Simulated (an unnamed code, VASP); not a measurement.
## BaTa3O2: VASP beside the unnamed code

```xyz
6
Lattice="4.5930 0.0000 0.0000 0.0000 4.5930 0.0000 0.0000 0.0000 5.2081" Properties=species:S:1:pos:R:3 pbc="T T T"
Ba    0.0000    0.0000    0.0000
Ta    2.2965    2.2965    0.0000
Ta    0.0000    2.2965    2.7457
Ta    2.2965    0.0000    2.4624
O     0.0000    2.2965    4.6975
O     2.2965    0.0000    0.5106
```

Change from the starting cell: species swapped into the Hf2CuSb3 type (P-4m2, No. 115).

Alike in both runs: functional PBE; k mesh 4 × 4 × 4; occupations gaussian, width 0.1 eV; no spin polarisation.

The unnamed code relaxed the structure, and its values are those at the end. VASP's run is a single point on that final structure, the one shown.

|  | VASP | unnamed code |
| --- | --- | --- |
| version | VASP 6.6.1 | unnamed code |
| potentials or method | VASP PAW PBE potentials, release 64 (Ba_sv, Ta_pv, O) | scalar-relativistic, plane waves, PAW |
| plane-wave cutoff (eV) | 520 | 420 |
| valence electrons in the cell | 55 | 61 |

The unnamed code gave:

```
gap on the k mesh at the Fermi level (eV) : none
pressure (GPa)                            : 0.2
rms of the force components (eV/Å)        : 0.003
```

Q: Which values does VASP return?

A: gap on the k mesh at the Fermi level (eV): none; pressure (GPa): 2.4; rms of the force components (eV/Å): 0.038.

A gap of «none» marks a metal or a gap that the smearing closes. VASP's potentials hold 55 valence electrons a cell and the unnamed code's 61, so a difference there can come from the potentials and not from the codes.

Spin-orbit coupling is off throughout.

Time and hardware:

|  | VASP | unnamed code |
| --- | --- | --- |
| wall time | not given | 97 s |
| run on | 1 core | 1 thread |
| processor | Intel Xeon Platinum 8488C (Sapphire Rapids) | Intel Xeon at 2.5 GHz (Skylake/Cascade Lake) |
| launch command | `mpirun -np 1 vasp_std > vasp.out` | `dft run input.yaml --threads 1 --pin off --max-ram 2560MiB --backend cpu --events-out ev --progress --plain --runs-dir out` |

Each time is that of a single run on a host shared with other jobs, which can slow it. The unnamed code's time covers its whole relaxation, of 4 steps. The unnamed code was a development build. These times show the scale of the cost.
